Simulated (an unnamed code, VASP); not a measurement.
# One calculation of Sn, two programs

```
Sn
1.0
    -1.79669    1.77555    2.39014
     1.65639   -1.77555    2.28655
     1.79669    1.77555   -2.39014
Sn
1
Cartesian
  0.0000 0.0000 0.0000
```

Change from the starting cell: strain -0.0600 x Voigt [0, 0, 0, 0, 1, 0], atoms carried along.

Alike in both runs: task single point; functional PBEsol; k mesh 20 × 20 × 20; occupations gaussian, width 0.15 eV; no spin polarisation.

|  | VASP | unnamed code |
| --- | --- | --- |
| version | VASP 6.6.1 | unnamed code |
| potentials or method | VASP PAW PBE potentials, release 64 (Sn_d) | scalar-relativistic, plane waves, PAW |
| plane-wave cutoff (eV) | 520 | 420 |
| valence electrons in the cell | 14 | 14 |

|  | VASP | unnamed code | unnamed code less VASP |
| --- | --- | --- | --- |
| gap on the k mesh at the Fermi level (eV) | none | none | - |
| pressure (GPa) | -3.5 | -3.5 | +0.06 |
| traceless stress, the component that is largest in VASP (GPa) | 0.74 | 0.74 | -0.003 |

VASP's potentials were made for PBE, not for PBEsol. A gap of «none» marks a metal or a gap that the smearing closes.

How long it took:

- unnamed code: 80 s of wall time on 1 thread of an Intel Xeon at 2.5 GHz (Skylake/Cascade Lake), started by `dft run input.yaml --threads 1 --pin off --max-ram 2560MiB --backend cpu --events-out ev --progress --plain --runs-dir out`.

Each run was timed once on a shared host, so it is rough. A time includes anything else that the run computed. The unnamed code was a development build. These times show the scale of the cost.
